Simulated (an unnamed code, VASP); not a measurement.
Two plane-wave programs on ScInS3

Contents of INCAR:

```
  ALGO = Normal
  EDIFF = 1E-6
  ENCUT = 520
  GGA = PE
  ISIF = 2
  ISMEAR = 0
  LASPH = True
  LCHARG = True
  LELF = True
  LREAL = False
  LVHAR = True
  LWAVE = False
  NBANDS = 29
  NELM = 100
  PREC = Accurate
  SIGMA = 0.1
```

KPOINTS

```
k-points
0
Gamma
  4 4 4
```

The input POSCAR:

```
ScInS3
1.0
   -2.9340907500      3.3945729400      3.4373556200
    2.9340907500     -3.3945729400      3.4373556200
    2.9340907500      3.3945729400     -3.4373556200
Sc In S
1 1 3
Direct
    0.5000000000      0.5000000000      0.0000000000
    0.0000000000      0.0000000000      0.0000000000
    0.6373730100      0.0000000000      0.6373730100
    0.3626269900      0.0000000000      0.3626269900
    0.0000000000      0.5000000000      0.5000000000
```

Input for the unnamed code:

```yaml
crystal:
  lattice:
    - [-2.93409075, 3.39457294, 3.43735562]
    - [2.93409075, -3.39457294, 3.43735562]
    - [2.93409075, 3.39457294, -3.43735562]
  atoms:
    - { symbol: Sc, position: [0.5, 0.5, 0.0] }
    - { symbol: In, position: [0.0, 0.0, 0.0] }
    - { symbol: S, position: [0.63737301, 0.0, 0.63737301] }
    - { symbol: S, position: [0.36262699, 0.0, 0.36262699] }
    - { symbol: S, position: [0.0, 0.5, 0.5] }
basis:
  ecutwfc: 420
kpoints:
  mp_grid: { grid: [4, 4, 4] }
hamiltonian:
  xc: pbe
scf:
  occupations: { method: gaussian, width: 0.1 }
  lower_state_search: "off"
output:
  forces: true
  stress: true
  eigenvalues: true
```

Alike in both runs: task single point; functional PBE; k mesh 4 × 4 × 4; occupations gaussian, width 0.1 eV; no spin polarisation.

|  | VASP | unnamed code |
| --- | --- | --- |
| version | VASP 6.6.1 | unnamed code |
| potentials or method | VASP PAW PBE potentials, release 64 (Sc_sv, In_d, S) | scalar-relativistic, plane waves, PAW |
| plane-wave cutoff (eV) | 520 | 420 |
| valence electrons in the cell | 42 | 42 |

VASP gave:

- gap on the k mesh at the Fermi level (eV): none
- pressure (GPa): -0.6
- traceless stress, the component that is largest in VASP (GPa): 12.82
- rms of the force components (eV/Å): 1.346

What did the unnamed code give for the same quantities?

gap on the k mesh at the Fermi level (eV): none; pressure (GPa): -0.3; traceless stress, the component that is largest in VASP (GPa): 13.17; rms of the force components (eV/Å): 1.454.

Atom by atom the forces differ by 0.108 eV/Å (rms over components). A gap of «none» marks a metal or a gap that the smearing closes.

Cost of the runs:

- unnamed code: 9.6 s of wall time on 1 thread of an Intel Xeon at 2.5 GHz (Skylake/Cascade Lake), started by `dft run input.yaml --threads 1 --pin off --max-ram 2560MiB --backend cpu --events-out ev --progress --plain --runs-dir out`.

Each run was timed once on a host shared with other jobs, which can slow it. A time includes anything else that the run computed. The unnamed code was a development build. These times show the scale of the cost.
